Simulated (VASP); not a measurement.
# Ti4C in VASP: further runs

Ti4C is run at these levels: LDA; tasks: single point.

All numbers are computed with VASP 6.6.1; they aren't measurements. Logs are shortened: lines on timing, memory, paths and dates and some standing lists are left out, and cuts for length are marked.

### Step 1. The cell of the first run

The cell holds a slab with vacuum, 5 atoms: a = 2.864 Å, b = 2.864 Å, c = 22.241 Å, α = 90.00°, β = 90.00°, γ = 120.00°.

### Step 2. Single point, LDA

Input file INCAR:

```
PREC = Accurate ; ENCUT = 1000
EDIFF = 1E-6 ; ISMEAR = 0
SIGMA = 0.1 ; LREAL = F
LASPH = T ; NELM = 120
ALGO = Normal ; ISIF = 2
LWAVE = F ; LCHARG = F
LDIPOL = T ; IDIPOL = 3
DIPOL = 0.5 0.5 0.379 ; GGA = CA
NBANDS = 34 ; GGA_COMPAT = F
NELMDL = -8
```

Input file KPOINTS:

```
Automatic mesh
0
Gamma
  9 9 1
```

Input file POSCAR:

```
Ti4C
1.0
    2.8641158382      0.0000000000      0.0000000000
   -1.4320579191      2.4803970752      0.0000000000
    0.0000000000      0.0000000000     22.2412393510
Ti C
4 1
Direct
    0.6666666666      0.3333333333      0.1798460930
    0.3333333333      0.6666666667      0.2818047761
    0.6666666666      0.3333333333      0.3878689313
    0.1655627306      0.3311254612      0.5035304886
    0.8333333333      0.6666666667      0.5428217287
```

Potentials or basis: VASP PAW LDA potentials, release 64 (Ti_sv, C_h).

On the command line:

```bash
cat potpaw_LDA.64/Ti_sv/POTCAR potpaw_LDA.64/C_h/POTCAR > POTCAR
mpirun -np 1 vasp_std > vasp.out
```

OUTCAR:

```text
PREC = Accurate
   ENCUT = 1000
   EDIFF = 1E-6
   ISMEAR = 0
   LREAL = F
   LASPH = T
   NELM = 120
   ISIF = 2
   GGA = CA
   NELMDL = -8

 ion  position               nearest neighbor table
   1  0.667  0.333  0.180-   2 2.81   2 2.81   2 2.81
   2  0.333  0.667  0.282-   1 2.81   1 2.81   1 2.81   3 2.88   3 2.88   3 2.88
   3  0.667  0.333  0.388-   2 2.88   2 2.88   2 2.88
   4  0.166  0.331  0.504-   5 1.87   5 1.87   5 1.87
   5  0.833  0.667  0.543-   4 1.87   4 1.87   4 1.87

  LATTYP: Found a hexagonal cell.
 ALAT       =     2.8641158382
 C/A-ratio  =     7.7654817778

  Lattice vectors:

 A1 = (   2.8641158382,   0.0000000000,   0.0000000000)
 A2 = (  -1.4320579191,   2.4803970752,   0.0000000000)
 A3 = (   0.0000000000,   0.0000000000,  22.2412393510)

Analysis of symmetry for initial positions (statically):
=====================================================================
 Subroutine PRICEL returns:
 Original cell was already a primitive cell.

 Routine SETGRP: Setting up the symmetry group for a
 hexagonal supercell.

 Subroutine GETGRP returns: Found  2 space group operations
 (whereof  2 operations were pure point group operations)
 out of a pool of 24 trial point group operations.

The static configuration has the point symmetry C_1h.

Analysis of symmetry for dynamics (positions and initial velocities):
=====================================================================
 Subroutine PRICEL returns:
 Original cell was already a primitive cell.

 Routine SETGRP: Setting up the symmetry group for a
 hexagonal supercell.

 Subroutine GETGRP returns: Found  2 space group operations
 (whereof  2 operations were pure point group operations)
 out of a pool of 24 trial point group operations.

The dynamic configuration has the point symmetry C_1h.

 Subroutine INISYM returns: Found  2 space group operations
 (whereof  2 operations are pure point group operations),
 and found     1 'primitive' translations

----------------------------------------------------------------------------------------

                                     Primitive cell

  volume of cell :     158.0050

  direct lattice vectors                    reciprocal lattice vectors
     2.864115838  0.000000000  0.000000000     0.349147889  0.201580628  0.000000000
    -1.432057919  2.480397075  0.000000000     0.000000000  0.403161256  0.000000000
     0.000000000  0.000000000 22.241239351     0.000000000  0.000000000  0.044961523

  length of vectors
     2.864115838  2.864115838 22.241239351     0.403161256  0.403161256  0.044961523

  position of ions in fractional coordinates (direct lattice)
     0.666666667  0.333333333  0.179846093
     0.333333333  0.666666667  0.281804776
     0.666666667  0.333333333  0.387868931
     0.165562731  0.331125461  0.503530489
     0.833333333  0.666666667  0.542821729

  ion indices of the primitive-cell ions
   primitive index   ion index
                 1           1
                 2           2
                 3           3
                 4           4
                 5           5

----------------------------------------------------------------------------------------

 KPOINTS: Automatic mesh

Automatic generation of k-mesh.
 Grid dimensions read from file:
 generate k-points for:    9    9    1

 Generating k-lattice:

  Cartesian coordinates                     Fractional coordinates (reciprocal lattice)
     0.038794210  0.022397848  0.000000000     0.111111111  0.000000000  0.000000000
     0.000000000  0.044795695  0.000000000     0.000000000  0.111111111  0.000000000
     0.000000000  0.000000000  0.044961523     0.000000000  0.000000000  1.000000000

  Length of vectors
     0.044795695  0.044795695  0.044961523

  Shift w.r.t. Gamma in fractional coordinates (k-lattice)
     0.000000000  0.000000000  0.000000000

 Subroutine IBZKPT returns following result:
 ===========================================

 Found     25 irreducible k-points:

 Following reciprocal coordinates:
            Coordinates               Weight
  0.000000  0.000000  0.000000      1.000000
  0.111111 -0.000000  0.000000      4.000000
  0.000000  0.111111  0.000000      2.000000
  0.222222 -0.000000  0.000000      4.000000
  0.000000  0.222222  0.000000      2.000000
  0.333333 -0.000000  0.000000      4.000000
[... 16 lines left out ...]
 -0.222222 -0.444444  0.000000      4.000000
  0.444444  0.333333  0.000000      4.000000
   k-points           NKPTS =     25   k-points in BZ     NKDIM =     25   number of bands    NBANDS=     34
   number of dos      NEDOS =    301   number of ions     NIONS =      5
   total plane-waves  NPLWV = 216000
   dimension x,y,z NGX =    30 NGY =   30 NGZ =  240
   dimension x,y,z NGXF=    60 NGYF=   60 NGZF=  480
   ions per type =               4   1
   NGX,Y,Z   is equivalent  to a cutoff of  17.41, 17.41, 17.94 a.u.
   NGXF,Y,Z  is equivalent  to a cutoff of  34.83, 34.83, 35.88 a.u.
 SYSTEM =  unknown system
   PREC   = accura    normal or accurate (medium, high low for compatibility)
   ISTART =      0    job   : 0-new  1-cont  2-samecut
   ICHARG =      2    charge: 1-file 2-atom 10-const
   ISPIN  =      1    spin polarized calculation?
   LNONCOLLINEAR =      F non collinear calculations
   LSORBIT =      F    spin-orbit coupling
   LASPH  =      T    aspherical Exc in radial PAW
   ENCUT  = 1000.0 eV  73.50 Ry    8.57 a.u.   7.38  7.38 57.35*2*pi/ulx,y,z
   NELM   =    120;   NELMIN=  2; NELMDL= -8     # of ELM steps
   EDIFF  = 0.1E-05   stopping-criterion for ELM
   LREAL  =      F    real-space projection
   EDIFFG = 0.1E-04   stopping-criterion for IOM
   NSW    =      0    number of steps for IOM
   IBRION =     -1    ionic relax: 0-MD 1-quasi-New 2-CG
   NFREE  =      0    steps in history (QN), initial steepest desc. (CG)
   ISIF   =      2    stress and relaxation
   ISYM   =      2    0-nonsym 1-usesym 2-fastsym
   POTIM  = 0.5000    time-step for ionic-motion
   TEBEG  =    0.0;   TEEND  =   0.0 temperature during run
   PSTRESS=    0.0 pullay stress
   NELECT =      52.0000    total number of electrons
   NUPDOWN=      -1.0000    fix difference up-down
   EMIN   =  10.00;   EMAX   =-10.00  energy-range for DOS
   EFERMI =   0.00;   METHOD = LEGACY
   ISMEAR =     0;   SIGMA  =   0.10  broadening in eV -4-tet -1-fermi 0-gaus
   EFERMI_NEDOS =   21; number of points for ismear=-14 and -15
   IALGO  =     38    algorithm
   IMIX   =      4    mixing-type and parameters
     AMIX     =   0.40;   BMIX     =  1.00
     AMIX_MAG =   1.60;   BMIX_MAG =  1.00
  volume/ion in A,a.u.               =      31.60       213.25
  Fermi-wavevector in a.u.,A,eV,Ry     =   1.130279  2.135918 17.381862  1.277531
  Thomas-Fermi vector in A             =   2.266975
   LORBIT       =      0    0 simple, 1 ext, 2 COOP (PROOUT), +10 PAW based schemes
   GGA     = CA    functional components
   LHFCALC =     F    Hartree Fock is set to
   AEXX    =    0.0000 exact exchange contribution
   IVDW    =     0    specifies the selected vdW correction
   LEPSILON=     F    determine dielectric tensor
   LRPA    =     F    only Hartree local field effects (RPA)
 non-spin polarized calculation
 Gauss-broadening in eV      SIGMA  =   0.10
  energy-cutoff  :     1000.00
  volume of cell :      158.00
 maximum number of plane-waves:     11449
 NGX is ok and might be reduce to    30

 dipolmoment           0.000000      0.000000     -0.038135 electrons x Angstroem

 number of electron      52.0000004 magnetization

 dipolmoment           0.000000      0.000000      0.090673 electrons x Angstroem

 Free energy of the ion-electron system (eV)
  ---------------------------------------------------
  ext. energy  EPLUGINS =         0.00000000
  ---------------------------------------------------
  free energy    TOTEN  =       -40.53192096 eV

  energy without entropy =      -40.49425966  energy(sigma->0) =      -40.51309031

 E-fermi :   0.5766     XC(G=0):  -6.3338

 val. band max:        0.5611502990   @ k =  -0.1111   0.3333   0.0000
 cond. band min:       0.5826384139   @ k =   0.1111   0.1111   0.0000
 fundamental gap:      0.0214881149
 Fermi energy:         0.5766275093

 k-point     1 :       0.0000    0.0000    0.0000
  band No.  band energies     occupation
      1     -55.5202      2.00000
      2     -55.3395      2.00000
      3     -55.2484      2.00000
      4     -53.9088      2.00000
      5     -32.3507      2.00000
      6     -32.0642      2.00000
[... 26 lines left out ...]
     33       1.7980      0.00000
     34       2.7956      0.00000

 k-point     2 :       0.1111   -0.0000    0.0000
  band No.  band energies     occupation
      1     -55.5074      2.00000
      2     -55.3265      2.00000
      3     -55.2387      2.00000
      4     -53.8945      2.00000
      5     -32.3292      2.00000
      6     -32.0597      2.00000
[... 26 lines left out ...]
     33       2.0214      0.00000
     34       2.6240      0.00000

 k-point     3 :       0.0000    0.1111    0.0000
  band No.  band energies     occupation
      1     -55.5074      2.00000
      2     -55.3265      2.00000
      3     -55.2387      2.00000
      4     -53.8945      2.00000
      5     -32.3293      2.00000
      6     -32.0602      2.00000
[... 26 lines left out ...]
     33       2.0254      0.00000
     34       2.6584      0.00000
[... 704 lines left out ...]
 k-point    23 :      -0.2222   -0.4444    0.0000
  band No.  band energies     occupation
      1     -55.4020      2.00000
      2     -55.2155      2.00000
      3     -55.1635      2.00000
      4     -53.7770      2.00000
      5     -32.3355      2.00000
      6     -32.2336      2.00000
[... 26 lines left out ...]
     33       3.0600      0.00000
     34       3.1889      0.00000

 k-point    24 :       0.4444    0.3333    0.0000
  band No.  band energies     occupation
      1     -55.4020      2.00000
      2     -55.2153      2.00000
      3     -55.1635      2.00000
      4     -53.7770      2.00000
      5     -32.3362      2.00000
      6     -32.2305      2.00000
[... 26 lines left out ...]
     33       3.0534      0.00000
     34       3.2605      0.00000

 [... further k-points ...]

------------------------ aborting loop because EDIFF is reached ----------------------------------------

 vacuum level on the upper side and lower side of the slab       (xc-potential included)         0.953        -1.356

  FORCE on cell =-STRESS in cart. coord.  units (eV):
  Direction    XX          YY          ZZ          XY          YZ          ZX
  --------------------------------------------------------------------------------------
  -------------------------------------------------------------------------------------
  Total        4.9977276      3.4694390     -2.0874809      0.0000000     -0.1638680      0.0000000
  in kB       50.6771745     35.1802616    -21.1671471      0.0000000     -1.6616290      0.0000000
  external PRESSURE =      21.5634296 kB  Pullay stress =       0.0000000 kB

 VOLUME and BASIS-vectors are now :
 -----------------------------------------------------------------------------
  energy-cutoff  :     1000.00
  volume of cell :      158.00
      direct lattice vectors                 reciprocal lattice vectors
     2.864115838  0.000000000  0.000000000     0.349147889  0.201580628  0.000000000
    -1.432057919  2.480397075  0.000000000     0.000000000  0.403161256  0.000000000
     0.000000000  0.000000000 22.241239351     0.000000000  0.000000000  0.044961523

 POSITION                                       TOTAL-FORCE (eV/Angst)
 -----------------------------------------------------------------------------------
      1.43206      0.82680      4.00000         0.000000      0.014473      0.500563
     -0.00000      1.65360      6.26769         0.000000     -0.041470     -0.083452
      1.43206      0.82680      8.62669        -0.000000      0.079437     -0.410748
      0.00000      0.82132     11.19914         0.000000      0.016559     -0.070164
      1.43206      1.65360     12.07303         0.000000     -0.068998      0.063800
 -----------------------------------------------------------------------------------
    total drift:                                0.000001     -0.000021     -0.000903

  FREE ENERGIE OF THE ION-ELECTRON SYSTEM (eV)
  ---------------------------------------------------
  free  energy   TOTEN  =       -40.5319209566 eV

  energy  without entropy=      -40.4942596559  energy(sigma->0) =      -40.51309031

 vacuum level on the upper side and lower side of the slab         7.445         5.094
```

Run time: 13 min. Hardware: 1 thread of AMD EPYC 7R13 (Zen 3), shared host; peak memory 0.52 GiB.

Results:

```
Free energy            : -40.5319 eV
Largest force          : 0.501 eV/Å
Band gap on the k mesh : zero (bands 26 and 27 overlap by 0.72 eV)
```

Forces on the atoms (eV/Å):
```
Ti   0.000  0.014  0.501
Ti   0.000 -0.041 -0.083
Ti   0.000  0.079 -0.411
Ti   0.000  0.017 -0.070
C    0.000 -0.069  0.064
```

Levels at points of the mesh, in eV from the Fermi level:
| k point | band 22 | band 23 | band 24 | band 25 | band 26 | band 27 | band 28 | band 29 | band 30 | band 31 |
| --- | --- | --- | --- | --- | --- | --- | --- | --- | --- | --- |
| (0.00, 0.00, 0.00) | -1.18 | -1.15 | -0.43 | -0.12 | 0.52 | 0.72 | 0.80 | 0.80 | 0.93 | 0.93 |

### Step 3. Single point, LDA

Input file INCAR:

```
PREC = Accurate
ENCUT = 1000
EDIFF = 1E-6
ISMEAR = 0
SIGMA = 0.1
LREAL = False
LASPH = True
NELM = 120
ALGO = Normal
ISIF = 2
LWAVE = False
LCHARG = False
LDIPOL = True
IDIPOL = 3
DIPOL = 0.5 0.5 0.381
NBANDS = 34
GGA_COMPAT = False
NELMDL = -8
```

Input file KPOINTS:

```
regular mesh
0
Gamma
  9 9 1
```

Input file POSCAR:

```
Ti4C
1.0
    2.8641158382      0.0000000000      0.0000000000
   -1.4320579191      2.4803970752      0.0000000000
    0.0000000000      0.0000000000     22.2412393510
Ti C
4 1
Direct
    0.6666666667      0.3333333333      0.1798460930
    0.3333333334      0.6666666667      0.2818047761
    0.6666666667      0.3333333333      0.3878689313
    0.4951668128      0.9903336256      0.5086726042
    1.1666666666      1.3333333333      0.5481636119
```

Potentials or basis: VASP PAW LDA potentials, release 64 (Ti_sv, C_h).

On the command line:

```bash
cat potpaw_LDA.64/Ti_sv/POTCAR potpaw_LDA.64/C_h/POTCAR > POTCAR
mpirun -np 1 vasp_std > vasp.out
```

Wall time 15 min (1 thread of AMD EPYC 7R43 (Zen 3), shared host); peak memory 0.52 GiB.

It converged, with:

```yaml
Free_energy: -40.4384 eV
Largest_force: 0.533 eV/Å
Band_gap_on_the_k_mesh: zero (bands 26 and 27 overlap by 0.68 eV)
```

Forces in eV/Å, atoms in the order of the input:
```
Ti   0.000 -0.005  0.533
Ti   0.000  0.029 -0.033
Ti   0.000  0.142 -0.496
Ti   0.000 -0.002 -0.068
C    0.000 -0.163  0.064
```

Levels at points of the mesh, in eV from the Fermi level:
| k point | band 22 | band 23 | band 24 | band 25 | band 26 | band 27 | band 28 | band 29 | band 30 | band 31 |
| --- | --- | --- | --- | --- | --- | --- | --- | --- | --- | --- |
| (0.00, 0.00, 0.00) | -1.11 | -1.07 | -0.68 | -0.11 | 0.53 | 0.71 | 0.80 | 0.81 | 0.93 | 0.93 |

### Step 4. Single point, LDA

Changes to INCAR since step 3:

```diff
@@ -14,3 +14,4 @@
 IDIPOL = 3
-DIPOL = 0.5 0.5 0.381
+DIPOL = 0.5 0.5 0.379
+GGA = CA
 NBANDS = 34
```

KPOINTS is that of step 3.

Input file POSCAR:

```
Ti4C
1.0
    2.8641158382      0.0000000000      0.0000000000
   -1.4320579191      2.4803970752      0.0000000000
    0.0000000000      0.0000000000     22.2412393510
Ti C
4 1
Direct
    0.6666666667      0.3333333333      0.1798460930
    0.3333333333      0.6666666667      0.2818047761
    0.6666666667      0.3333333333      0.3878689313
    0.1669625372      0.8330374628      0.5044688092
    0.5000000000      1.5000000000      0.5434683282
```

On the command line:

```bash
cat potpaw_LDA.64/Ti_sv/POTCAR potpaw_LDA.64/C_h/POTCAR > POTCAR
mpirun -np 1 vasp_std > vasp.out
```

Wall time 19 min (1 thread of AMD EPYC 7R43 (Zen 3), shared host); peak memory 0.49 GiB.

The run converged. Its results:

```yaml
Free_energy: -40.5252 eV
Largest_force: 0.517 eV/Å
Band_gap_on_the_k_mesh: zero (bands 26 and 27 overlap by 0.69 eV)
```

Forces in eV/Å, atoms in the order of the input:
```
Ti   0.020 -0.011  0.517
Ti  -0.076  0.044 -0.081
Ti  -0.008  0.005 -0.438
Ti  -0.003  0.002 -0.064
C    0.068 -0.039  0.066
```

Levels at points of the mesh, in eV from the Fermi level:
```
           k point  band 23  band 24  band 25  band 26  band 27  band 28  band 29  band 30
(0.00, 0.00, 0.00)    -1.21    -0.50    -0.13     0.50     0.70     0.79     0.79     0.91
```

### Step 5. Summary

```csv
cell,gap on the mesh (eV),largest force (eV/Å)
"a = 2.864, b = 2.864, c = 22.241 Å, angles 90.0, 90.0, 120.0°, 5 atoms, atomic positions A",none,0.50
"a = 2.864, b = 2.864, c = 22.241 Å, angles 90.0, 90.0, 120.0°, 5 atoms, atomic positions B",none,0.53
"a = 2.864, b = 2.864, c = 22.241 Å, angles 90.0, 90.0, 120.0°, 5 atoms, atomic positions C",none,0.52
```

Alike in all rows: task single point; level LDA; potentials or basis VASP PAW LDA potentials, release 64 (Ti_sv, C_h); no spin polarisation; k mesh 9 × 9 × 1; cutoff (eV) 1000; smearing gaussian 0.1 eV.

Total energies depend on the potentials used, so only differences within one code and one set of settings carry meaning.

The gap in the log of VASP goes by the Fermi energy; the results here count the filled bands.